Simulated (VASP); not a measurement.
A run of VASP 6.6.1 is set up as follows.

Contents of INCAR:

```
SYSTEM = P
ALGO = Normal ; EDIFF = 1E-7
EDIFFG = -0.03 ; ENCUT = 600
GGA = PE ; IBRION = 2
ISIF = 8 ; ISMEAR = -1
LASPH = .TRUE. ; LCHARG = .FALSE.
LREAL = .FALSE. ; LWAVE = .FALSE.
NELM = 80 ; NSW = 60
PREC = Accurate ; SIGMA = 0.05
```

The input KPOINTS:

```
k-points
0
G
  7 7 5
  0 0 0
```

File POSCAR:

```
P
1.0
    1.6582000000     -5.2420000000      0.0000000000
    1.6582000000      5.2420000000      0.0000000000
    0.0000000000      0.0000000000      4.3793000000
P
4
Direct
    0.8983800000      0.1016200000      0.0806800000
    0.6016200000      0.3983800000      0.5806800000
    0.1016200000      0.8983800000      0.9193200000
    0.3983800000      0.6016200000      0.4193200000
```

Potentials or basis: VASP PAW PBE potentials, release 64 (P).

Command:

```console
$ cat potpaw_PBE.64/P/POTCAR > POTCAR
$ mpirun -np 1 vasp_std > vasp.out
```

Question: What does it give for the relaxed volume?

Answer: 19.82 Å³/atom.

Question: Predict the band gap on the k mesh.

Answer: 0.17 eV (least direct gap 0.23 eV).

Question: Predict the relaxed cell.

Answer: a = 5.573 Å, b = 5.573 Å, c = 4.439 Å, α = 90.00°, β = 90.00°, γ = 144.89°.

Step by step:
| step | energy change (eV) | largest force (eV/Å) | pressure (GPa) | volume (Å³) |
| --- | --- | --- | --- | --- |
| 1 | 0.0000 | 0.0487 | 1.77 | 76.13 |
| 2 | -0.0062 | 0.2278 | -0.73 | 78.47 |
| 3 | -0.0084 | 0.1364 | 0.09 | 77.66 |
| 4 | -0.0113 | 0.0968 | 0.07 | 78.08 |
| 5 | -0.0139 | 0.0698 | 0.04 | 78.89 |
| 6 | -0.0140 | 0.0761 | 0.03 | 79.02 |
| 7 | -0.0145 | 0.0227 | -0.02 | 79.28 |

A k mesh can miss the band edges. PBE usually gives volumes a little too large and moduli too small.

The PBE cell relaxation behind this (4 atoms in its input) took 3.6 min of wall time on one MPI rank of Intel Xeon 8481C. The host was shared with other jobs.
